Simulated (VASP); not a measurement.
# AlNi (P4/mmm) in VASP: notebook

Runs on AlNi. Level: PBE. Tasks: single point.

Program: VASP 6.6.1. These are calculated values, not measurements. Logs are shortened: lines on timing, memory, paths and dates and some standing lists are left out, and cuts for length are marked.

## 1. The cell of the first run

Symmetry: P4/mmm, No. 123, tetragonal system. The conventional cell has a = 2.792 Å, b = 2.792 Å, c = 3.055 Å, α = 90.00°, β = 90.00°, γ = 90.00°. Al (site symmetry 4/mmm) has 8 Ni at 2.50 Å and 6 Al at 2.79 to 3.06 Å within 3.3 Å. Ni (site symmetry 4/mmm) has 8 Al at 2.50 Å and 6 Ni at 2.79 to 3.06 Å within 3.3 Å.

## 2. Single point, PBE

File INCAR:

```
SYSTEM = AlNi
PREC     = Accurate       ! precision mode
ENCUT    = 520            ! plane-wave cutoff, eV
EDIFF    = 1E-7           ! SCF threshold, eV
ISMEAR   = 0              ! smearing method
SIGMA    = 0.15           ! smearing width, eV
LREAL    = .FALSE.        ! projectors in reciprocal space
LASPH    = .TRUE.         ! aspherical terms in the spheres
NELM     = 100            ! most SCF steps
ALGO     = Fast           ! electronic algorithm
ISIF     = 2              ! what is computed and relaxed
LWAVE    = .FALSE.        ! write WAVECAR
LCHARG   = .TRUE.         ! write CHGCAR
GGA      = PE             ! functional
LELF     = .TRUE.         ! ELF
LVHAR    = .TRUE.       
NBANDS   = 14             ! bands
```

File KPOINTS:

```
regular mesh
0
G
  16 16 16
  0 0 0
```

File POSCAR:

```
AlNi
1.0
    1.9745413133     -1.9745086382      0.0000000000
    1.9745413133      1.9745086382      0.0000000000
    0.0000000000      0.0000000000      3.0551000000
Al Ni
1 1
Direct
    0.0000000000      0.0000000000      0.0000000000
    0.5000000000      0.5000000000      0.5000000000
```

Potentials or basis: VASP PAW PBE potentials, release 64 (Al, Ni).

On the command line:

```bash
$ cat potpaw_PBE.64/Al/POTCAR potpaw_PBE.64/Ni/POTCAR > POTCAR
$ mpirun -np 1 vasp_std > vasp.out
```

OUTCAR:

```text
SYSTEM = AlNi
   PREC = Accurate
   ENCUT = 520
   EDIFF = 1E-7
   ISMEAR = 0
   LREAL = .FALSE.
   LASPH = .TRUE.
   NELM = 100
   ISIF = 2
   GGA = PE

 ion  position               nearest neighbor table
   1  0.000  0.000  0.000-   2 2.50   2 2.50   2 2.50   2 2.50   2 2.50   2 2.50   2 2.50   2 2.50

   2  0.500  0.500  0.500-   1 2.50   1 2.50   1 2.50   1 2.50   1 2.50   1 2.50   1 2.50   1 2.50

  LATTYP: Found a base centered orthorhombic cell.
 ALAT       =     3.9490172764
 B/A-ratio  =     1.0000165485
 C/A-ratio  =     0.7736355114

  Lattice vectors:

 A1 = (  -1.9745413133,  -1.9745086382,   0.0000000000)
 A2 = (   1.9745413133,  -1.9745086382,   0.0000000000)
 A3 = (   0.0000000000,   0.0000000000,   3.0551000000)

Analysis of symmetry for initial positions (statically):
=====================================================================
 Subroutine PRICEL returns:
 Original cell was already a primitive cell.

 Routine SETGRP: Setting up the symmetry group for a
 base centered orthorhombic supercell.

 Subroutine GETGRP returns: Found  8 space group operations
 (whereof  8 operations were pure point group operations)
 out of a pool of  8 trial point group operations.

The static configuration has the point symmetry D_2h.

Analysis of symmetry for dynamics (positions and initial velocities):
=====================================================================
 Subroutine PRICEL returns:
 Original cell was already a primitive cell.

 Routine SETGRP: Setting up the symmetry group for a
 base centered orthorhombic supercell.

 Subroutine GETGRP returns: Found  8 space group operations
 (whereof  8 operations were pure point group operations)
 out of a pool of  8 trial point group operations.

The dynamic configuration has the point symmetry D_2h.

 Subroutine INISYM returns: Found  8 space group operations
 (whereof  8 operations are pure point group operations),
 and found     1 'primitive' translations

----------------------------------------------------------------------------------------

                                     Primitive cell

  volume of cell :      23.8221

  direct lattice vectors                    reciprocal lattice vectors
     1.974541313 -1.974508638  0.000000000     0.253223367 -0.253227558  0.000000000
     1.974541313  1.974508638  0.000000000     0.253223367  0.253227558  0.000000000
     0.000000000  0.000000000  3.055100000     0.000000000  0.000000000  0.327321528

  length of vectors
     2.792400000  2.792400000  3.055100000     0.358114883  0.358114883  0.327321528

  position of ions in fractional coordinates (direct lattice)
     0.000000000  0.000000000  0.000000000
     0.500000000  0.500000000  0.500000000

  ion indices of the primitive-cell ions
   primitive index   ion index
                 1           1
                 2           2

----------------------------------------------------------------------------------------

 KPOINTS: regular mesh

Automatic generation of k-mesh.
 Grid dimensions read from file:
 generate k-points for:   16   16   16

 Generating k-lattice:

  Cartesian coordinates                     Fractional coordinates (reciprocal lattice)
     0.015826460 -0.015826722  0.000000000     0.062500000  0.000000000  0.000000000
     0.015826460  0.015826722  0.000000000     0.000000000  0.062500000  0.000000000
     0.000000000  0.000000000  0.020457595     0.000000000  0.000000000  0.062500000

  Length of vectors
     0.022382180  0.022382180  0.020457595

  Shift w.r.t. Gamma in fractional coordinates (k-lattice)
     0.000000000  0.000000000  0.000000000

 Subroutine IBZKPT returns following result:
 ===========================================

 Found    657 irreducible k-points:

 Following reciprocal coordinates:
            Coordinates               Weight
  0.000000  0.000000  0.000000      1.000000
  0.062500  0.000000  0.000000      4.000000
  0.125000  0.000000  0.000000      4.000000
  0.187500  0.000000  0.000000      4.000000
  0.250000  0.000000  0.000000      4.000000
  0.312500  0.000000  0.000000      4.000000
[... 16 lines left out ...]
 -0.125000  0.062500  0.000000      4.000000
 -0.062500  0.062500  0.000000      2.000000
 [... further k-points ...]
   k-points           NKPTS =    657   k-points in BZ     NKDIM =    657   number of bands    NBANDS=     14
   number of dos      NEDOS =    301   number of ions     NIONS =      2
   total plane-waves  NPLWV =  13824
   dimension x,y,z NGX =    24 NGY =   24 NGZ =   24
   dimension x,y,z NGXF=    48 NGYF=   48 NGZF=   48
   ions per type =               1   1
   NGX,Y,Z   is equivalent  to a cutoff of  14.29, 14.29, 13.06 a.u.
   NGXF,Y,Z  is equivalent  to a cutoff of  28.58, 28.58, 26.12 a.u.
 SYSTEM =  AlNi
   PREC   = accura    normal or accurate (medium, high low for compatibility)
   ISTART =      0    job   : 0-new  1-cont  2-samecut
   ICHARG =      2    charge: 1-file 2-atom 10-const
   ISPIN  =      1    spin polarized calculation?
   LNONCOLLINEAR =      F non collinear calculations
   LSORBIT =      F    spin-orbit coupling
   LASPH  =      T    aspherical Exc in radial PAW
   ENCUT  =  520.0 eV  38.22 Ry    6.18 a.u.   5.19  5.19  5.68*2*pi/ulx,y,z
   NELM   =    100;   NELMIN=  2; NELMDL= -5     # of ELM steps
   EDIFF  = 0.1E-06   stopping-criterion for ELM
   LREAL  =      F    real-space projection
   EDIFFG = 0.1E-05   stopping-criterion for IOM
   NSW    =      0    number of steps for IOM
   IBRION =     -1    ionic relax: 0-MD 1-quasi-New 2-CG
   NFREE  =      0    steps in history (QN), initial steepest desc. (CG)
   ISIF   =      2    stress and relaxation
   ISYM   =      2    0-nonsym 1-usesym 2-fastsym
   POTIM  = 0.5000    time-step for ionic-motion
   TEBEG  =    0.0;   TEEND  =   0.0 temperature during run
   PSTRESS=    0.0 pullay stress
   NELECT =      13.0000    total number of electrons
   NUPDOWN=      -1.0000    fix difference up-down
   EMIN   =  10.00;   EMAX   =-10.00  energy-range for DOS
   EFERMI =   0.00;   METHOD = LEGACY
   ISMEAR =     0;   SIGMA  =   0.15  broadening in eV -4-tet -1-fermi 0-gaus
   EFERMI_NEDOS =   21; number of points for ismear=-14 and -15
   IALGO  =     68    algorithm
   IMIX   =      4    mixing-type and parameters
     AMIX     =   0.40;   BMIX     =  1.00
     AMIX_MAG =   1.60;   BMIX_MAG =  1.00
  volume/ion in A,a.u.               =      11.91        80.38
  Fermi-wavevector in a.u.,A,eV,Ry     =   1.337814  2.528102 24.350975  1.789746
  Thomas-Fermi vector in A             =   2.466333
   LORBIT       =      0    0 simple, 1 ext, 2 COOP (PROOUT), +10 PAW based schemes
   GGA     = PE    functional components
   LHFCALC =     F    Hartree Fock is set to
   AEXX    =    0.0000 exact exchange contribution
   IVDW    =     0    specifies the selected vdW correction
   LEPSILON=     F    determine dielectric tensor
   LRPA    =     F    only Hartree local field effects (RPA)
 non-spin polarized calculation
 RMM-DIIS sequential band-by-band and
 Gauss-broadening in eV      SIGMA  =   0.15
  energy-cutoff  :      520.00
  volume of cell :       23.82
 maximum number of plane-waves:       660
 NGX is ok and might be reduce to    24

 number of electron      12.9999994 magnetization

 Free energy of the ion-electron system (eV)
  ---------------------------------------------------
  ext. energy  EPLUGINS =         0.00000000
  ---------------------------------------------------
  free energy    TOTEN  =       -10.51424555 eV

  energy without entropy =      -10.50303182  energy(sigma->0) =      -10.50863869

 E-fermi :  10.0722     XC(G=0): -12.0666

 val. band max:       10.0667232928   @ k =   0.3750   0.3125   0.0000
 cond. band min:      10.0732920537   @ k =  -0.3750   0.1250   0.1250
 fundamental gap:      0.0065687610
 Fermi energy:        10.0721794172

 k-point     1 :       0.0000    0.0000    0.0000
  band No.  band energies     occupation
      1      -1.0967      2.00000
      2       6.7609      2.00000
      3       6.8639      2.00000
      4       8.4658      2.00000
      5       8.4659      2.00000
      6       8.6890      2.00000
      7      13.5762      0.00000
      8      16.6953      0.00000
      9      16.6954      0.00000
     10      17.5143      0.00000
     11      18.5640      0.00000
     12      24.2325      0.00000
     13      30.4816      0.00000
     14      30.4817      0.00000

 k-point     2 :       0.0625    0.0000    0.0000
  band No.  band energies     occupation
      1      -1.0202      2.00000
      2       6.7792      2.00000
      3       6.8698      2.00000
      4       8.4165      2.00000
      5       8.4701      2.00000
      6       8.6582      2.00000
      7      13.6903      0.00000
      8      15.6828      0.00000
      9      16.7905      0.00000
     10      17.6074      0.00000
     11      19.3290      0.00000
     12      24.5789      0.00000
     13      29.3905      0.00000
     14      30.4940      0.00000

 k-point     3 :       0.1250    0.0000    0.0000
  band No.  band energies     occupation
      1      -0.7916      2.00000
      2       6.8180      2.00000
      3       6.8875      2.00000
      4       8.2837      2.00000
      5       8.4821      2.00000
      6       8.5728      2.00000
      7      14.0182      0.00000
      8      14.1384      0.00000
      9      17.0697      0.00000
     10      17.6664      0.00000
     11      20.3488      0.00000
     12      25.6249      0.00000
     13      27.7093      0.00000
     14      30.1667      0.00000

 k-point     4 :       0.1875    0.0000    0.0000
  band No.  band energies     occupation
      1      -0.4135      2.00000
      2       6.7897      2.00000
      3       6.9527      2.00000
      4       8.1026      2.00000
      5       8.4503      2.00000
      6       8.5003      2.00000
      7      12.6449      0.00000
      8      14.5266      0.00000
      9      17.5169      0.00000
     10      17.7365      0.00000
     11      21.1215      0.00000
     12      26.0384      0.00000
     13      27.2491      0.00000
     14      28.5462      0.00000

 k-point     5 :       0.2500    0.0000    0.0000
  band No.  band energies     occupation
      1       0.1093      2.00000
      2       6.6045      2.00000
      3       7.0545      2.00000
      4       7.9100      2.00000
      5       8.3133      2.00000
      6       8.5217      2.00000
      7      11.3688      0.00000
      8      15.1810      0.00000
      9      17.8254      0.00000
     10      18.1122      0.00000
     11      21.7442      0.00000
[... 276 lines left out ...]
 k-point    22 :      -0.1875    0.0625    0.0000
  band No.  band energies     occupation
      1      -0.3385      2.00000
      2       6.8114      2.00000
      3       6.9639      2.00000
      4       8.1063      2.00000
      5       8.4111      2.00000
      6       8.4597      2.00000
      7      12.6997      0.00000
      8      14.6325      0.00000
      9      16.4339      0.00000
     10      18.1972      0.00000
     11      21.8380      0.00000
     12      26.0898      0.00000
     13      27.2183      0.00000
     14      27.6410      0.00000

 k-point    23 :      -0.1250    0.0625    0.0000
  band No.  band energies     occupation
      1      -0.7157      2.00000
      2       6.8368      2.00000
      3       6.8968      2.00000
      4       8.2837      2.00000
      5       8.4415      2.00000
      6       8.5370      2.00000
      7      14.1279      0.00000
      8      14.1765      0.00000
      9      16.0903      0.00000
     10      18.0268      0.00000
     11      21.0088      0.00000
     12      25.8160      0.00000
     13      27.7549      0.00000
     14      29.0891      0.00000

 k-point    24 :      -0.0625    0.0625    0.0000
  band No.  band energies     occupation
      1      -0.9438      2.00000
      2       6.7973      2.00000
      3       6.8768      2.00000
      4       8.4037      2.00000
      5       8.4391      2.00000
      6       8.6261      2.00000
      7      13.8032      0.00000
      8      15.5365      0.00000
      9      16.0250      0.00000
     10      17.8616      0.00000
     11      19.9704      0.00000
     12      24.8790      0.00000
     13      29.3264      0.00000
     14      29.5414      0.00000

 [... further k-points ...]
[... 5 lines left out ...]
  --------------------------------------------------------------------------------------
  -------------------------------------------------------------------------------------
  Total        0.7099832      0.7105254     -0.0526302      0.0000000      0.0000000      0.0000000
  in kB       47.7505039     47.7869677     -3.5396856      0.0000000      0.0000000      0.0000000
  external PRESSURE =      30.6659287 kB  Pullay stress =       0.0000000 kB

 VOLUME and BASIS-vectors are now :
 -----------------------------------------------------------------------------
  energy-cutoff  :      520.00
  volume of cell :       23.82
      direct lattice vectors                 reciprocal lattice vectors
     1.974541313 -1.974508638  0.000000000     0.253223367 -0.253227558  0.000000000
     1.974541313  1.974508638  0.000000000     0.253223367  0.253227558  0.000000000
     0.000000000  0.000000000  3.055100000     0.000000000  0.000000000  0.327321528

 POSITION                                       TOTAL-FORCE (eV/Angst)
 -----------------------------------------------------------------------------------
      0.00000      0.00000      0.00000         0.000000      0.000000      0.000000
      1.97454      0.00000      1.52755        -0.000000      0.000000      0.000000
 -----------------------------------------------------------------------------------
    total drift:                                0.000000     -0.000000     -0.000000

  FREE ENERGIE OF THE ION-ELECTRON SYSTEM (eV)
  ---------------------------------------------------
  free  energy   TOTEN  =       -10.5142455497 eV

  energy  without entropy=      -10.5030318214  energy(sigma->0) =      -10.50863869
```

Wall time 78 s (1 thread of Intel Xeon 6975P-C (Granite Rapids), shared host); peak memory 0.33 GiB.

Results:

- Free energy: -10.5142 eV
- Pressure: 3.1 GPa
- Band gap on the k mesh: zero (an odd number of electrons rules out a gap without spin polarisation)

Levels at points of the mesh, in eV from the Fermi level:
```csv
k point,band 5,band 6,band 7,band 8,band 9,band 10
"(0.00, 0.00, 0.00)",-1.61,-1.38,3.50,6.62,6.62,7.44
"(0.50, 0.00, 0.00)",-2.09,-1.49,-0.42,8.06,8.27,9.61
"(0.50, 0.50, 0.00)",-2.32,-2.32,-0.88,2.04,3.02,11.01
"(0.00, 0.00, 0.50)",-2.09,-1.33,-1.08,8.34,10.87,10.87
"(0.50, 0.00, 0.50)",-1.99,-1.92,-1.14,1.31,2.21,13.14
"(0.50, 0.50, 0.50)",-0.86,1.91,2.11,2.11,3.77,4.14
```

Caveat: the stress differs along the axes, from -0 to 5 GPa. Spin polarisation is off, so any magnetic state and its effect on volume and gap are missing.

## 3. Single point, PBE

This run uses another cell than the first one, of 12.21 Å³/atom.

File INCAR:

```
  ALGO = Fast
  EDIFF = 1E-6
  ENCUT = 520
  GGA = PE
  ISIF = 2
  ISMEAR = 0
  LASPH = True
  LCHARG = False
  LREAL = False
  LWAVE = False
  NBANDS = 14
  NELM = 100
  PREC = Accurate
  SIGMA = 0.15
```

File KPOINTS:

```
k-points
0
Gamma
  16 16 16
```

POSCAR, as its differences from that of step 2:

```diff
@@ -4,3 +4,3 @@
     1.9745413133      1.9745086382      0.0000000000
-    0.0000000000      0.0000000000      3.0551000000
+    0.0000000000      0.0000000000      3.1325000000
 Al Ni
```

Potentials or basis: VASP PAW PBE potentials, release 64 (Al, Ni).

On the command line:

```bash
$ cat potpaw_PBE.64/Al/POTCAR potpaw_PBE.64/Ni/POTCAR > POTCAR
$ mpirun -np 1 vasp_std > vasp.out
```

It took 79 s on 1 thread of Intel Xeon 6975P-C (Granite Rapids), shared host; peak memory 0.33 GiB.

The run converged. Its results:

```yaml
Free_energy: -10.5051 eV
Pressure: -0.8 GPa
Band_gap_on_the_k_mesh: zero (an odd number of electrons rules out a gap without spin polarisation)
```

Stress tensor (GPa, compression positive):
```
 1.01  0.00  0.00
 0.00  1.01  0.00
 0.00  0.00 -4.45
```

Levels at points of the mesh, in eV from the Fermi level:
| k point | band 5 | band 6 | band 7 | band 8 | band 9 | band 10 |
| --- | --- | --- | --- | --- | --- | --- |
| (0.00, 0.00, 0.00) | -1.56 | -1.30 | 2.93 | 6.81 | 6.81 | 7.06 |
| (0.50, 0.00, 0.00) | -1.98 | -1.45 | -0.36 | 7.74 | 7.89 | 9.08 |
| (0.50, 0.50, 0.00) | -2.30 | -2.30 | -0.81 | 2.13 | 3.02 | 10.46 |
| (0.00, 0.00, 0.50) | -1.98 | -1.26 | -1.17 | 8.34 | 10.97 | 10.97 |
| (0.50, 0.00, 0.50) | -1.90 | -1.81 | -1.15 | 1.26 | 2.02 | 13.10 |
| (0.50, 0.50, 0.50) | -0.80 | 1.92 | 2.17 | 2.17 | 3.58 | 3.95 |

Caveat: the stress differs along the axes, from -4 to 1 GPa. Spin polarisation is off, so any magnetic state and its effect on volume and gap are missing.

## 4. Single point, PBE

This run uses another cell than the first one, of 12.27 Å³/atom.

File INCAR:

```
  PREC = Accurate
  ENCUT = 520
  EDIFF = 1E-6
  ISMEAR = 0
  SIGMA = 0.15
  LREAL = False
  LASPH = True
  NELM = 60
  ALGO = Fast
  ISIF = 2
  LWAVE = False
  LCHARG = False
  GGA = PE
  NBANDS = 14
```

File KPOINTS:

```
Automatic mesh
0
Gamma
  16 16 16
```

File POSCAR:

```
AlNi
1.0
    2.1447433238     -2.1447078321      0.0000000000
    2.1447433238      2.1447078321      0.0000000000
    0.0000000000      0.0000000000      2.6684000000
Al Ni
1 1
Direct
    0.0000000000      0.0000000000      0.0000000000
    0.5000000000      0.5000000000      0.5000000000
```

On the command line:

```bash
$ cat potpaw_PBE.64/Al/POTCAR potpaw_PBE.64/Ni/POTCAR > POTCAR
$ mpirun -np 1 vasp_std > vasp.out
```

Wall time 84 s (1 thread of Intel Xeon 6975P-C (Granite Rapids), shared host); peak memory 0.33 GiB.

The run converged. Its results:

```yaml
Free_energy: -10.4640 eV
Pressure: -1.2 GPa
Band_gap_on_the_k_mesh: zero (an odd number of electrons rules out a gap without spin polarisation)
```

Stress tensor (GPa, compression positive):
```
-5.70  0.00  0.00
 0.00 -5.70  0.00
 0.00  0.00  7.87
```

Levels at points of the mesh, in eV from the Fermi level:
```csv
k point,band 5,band 6,band 7,band 8,band 9,band 10
"(0.00, 0.00, 0.00)",-1.36,-1.36,3.93,3.93,7.47,7.73
"(0.50, 0.00, 0.00)",-1.75,-1.31,-0.95,7.76,8.34,9.00
"(0.50, 0.50, 0.00)",-1.67,-1.67,-1.18,0.62,1.60,14.34
"(0.00, 0.00, 0.50)",-2.43,-1.56,-0.06,8.36,8.90,8.90
"(0.50, 0.00, 0.50)",-2.16,-2.10,-0.99,1.97,2.67,11.12
"(0.50, 0.50, 0.50)",-0.86,2.02,2.02,2.23,3.42,3.54
```

Caveat: the stress differs along the axes, from -6 to 8 GPa.

## 5. Summary

```tsv
cell	further INCAR settings	gap on the mesh (eV)	pressure (GPa)
a = 2.792, b = 2.792, c = 3.055 Å, 2 atoms	ALGO = Fast; EDIFF = 1e-07; NBANDS = 14	none	3.1
a = 2.792, b = 2.792, c = 3.132 Å, 2 atoms	ALGO = Fast; EDIFF = 1e-06; NBANDS = 14	none	-0.8
a = 3.033, b = 3.033, c = 2.668 Å, 2 atoms	ALGO = Fast; EDIFF = 1e-06; NBANDS = 14	none	-1.2
```

Alike in all rows: task single point; level PBE; potentials or basis VASP PAW PBE potentials, release 64 (Al, Ni); no spin polarisation; k mesh 16 × 16 × 16; cutoff (eV) 520; smearing gaussian 0.15 eV.

Caveats: the stress differs along the axes, from -0 to 5 GPa (at least some runs); the stress differs along the axes, from -4 to 1 GPa (at least some runs); the stress differs along the axes, from -6 to 8 GPa (at least some runs).

Total energies depend on the potentials used, so only differences within one code and one set of settings carry meaning.
